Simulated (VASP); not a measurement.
Set up this calculation in VASP 6.6.1, as the native input.

```yaml
Task: relaxation of cell and atoms
Functional: r2SCAN
Potentials_or_basis: VASP PAW PBE potentials, release 64 (Ir)
Cutoff: 550 eV
k_mesh: 12 × 12 × 12
Occupations: methfessel-paxton, width 0.1 eV
Spin: no spin polarisation
Dipole_correction: no
Further_INCAR_settings: ALGO = Normal; EDIFF = 1e-07; IBRION = 2; EDIFFG = -0.005; NSW = 100; ISIF = 3
```

Crystal: Ir.

```
Ir
1.0
     0.00000    1.91560    1.91560
     1.91560    0.00000    1.91560
     1.91560    1.91560    0.00000
Ir
1
Direct
  0.00000 0.00000 0.00000
```

These files were run (other wordings do the same):

POSCAR

```
Ir
1.0
    0.0000000000      1.9156000000      1.9156000000
    1.9156000000      0.0000000000      1.9156000000
    1.9156000000      1.9156000000      0.0000000000
Ir
1
Direct
    0.0000000000      0.0000000000      0.0000000000
```

INCAR.step1

```
PREC = Accurate ; ENCUT = 550
ISMEAR = 1 ; SIGMA = 0.1
LREAL = False ; LASPH = True
NELM = 120 ; GGA = PE
ALGO = Normal ; EDIFF = 1E-5
LWAVE = True ; LCHARG = False
GGA_COMPAT = False ; IBRION = 2
ISIF = 3 ; EDIFFG = -0.005
NELMIN = 4 ; NSW = 100
```

INCAR.step2

```
PREC = Accurate ; ENCUT = 550
EDIFF = 1E-7 ; ISMEAR = 1
SIGMA = 0.1 ; LREAL = False
LASPH = True ; NELM = 120
ALGO = Normal ; ISIF = 3
LWAVE = False ; LCHARG = False
METAGGA = R2SCAN ; LMIXTAU = True
IBRION = 2 ; NSW = 100
EDIFFG = -0.005 ; ISTART = 1
GGA_COMPAT = False ; NELMIN = 4
```

KPOINTS

```
Automatic mesh
0
Gamma
  12 12 12
```

Potentials or basis: VASP PAW PBE potentials, release 64 (Ir).

The run is started by

```sh
$ cat potpaw_PBE.64/Ir/POTCAR > POTCAR
$ cp INCAR.step1 INCAR
$ mpirun -np 1 vasp_std > vasp.out
$ cp INCAR.step2 INCAR
$ mpirun -np 1 vasp_std > vasp.out
```

It gave:

| Item | Value |
| --- | --- |
| Relaxed volume | 14.28 Å³/atom |
| Relaxed cell | a = 2.723 Å, b = 2.723 Å, c = 2.723 Å, α = 60.00°, β = 60.00°, γ = 60.00° |
| Space group after relaxing (to 0.1 Å) | Fm-3m (No. 225) |
| Energy gained by relaxing | 4.1 meV/atom |
| Ionic steps | 4 |
| Pressure after relaxing | 0.0 GPa |
| Band gap on the k mesh | zero (an odd number of electrons rules out a gap without spin polarisation) |

Caveat: the PAW data sets were made with another functional, which shifts forces and pressure a little; spin-orbit coupling is left out, which moves the levels of the heavy elements.

Run time: 2.6 min on 1 thread of Intel Xeon 8481C, on a shared host, peak memory 0.16 GiB.
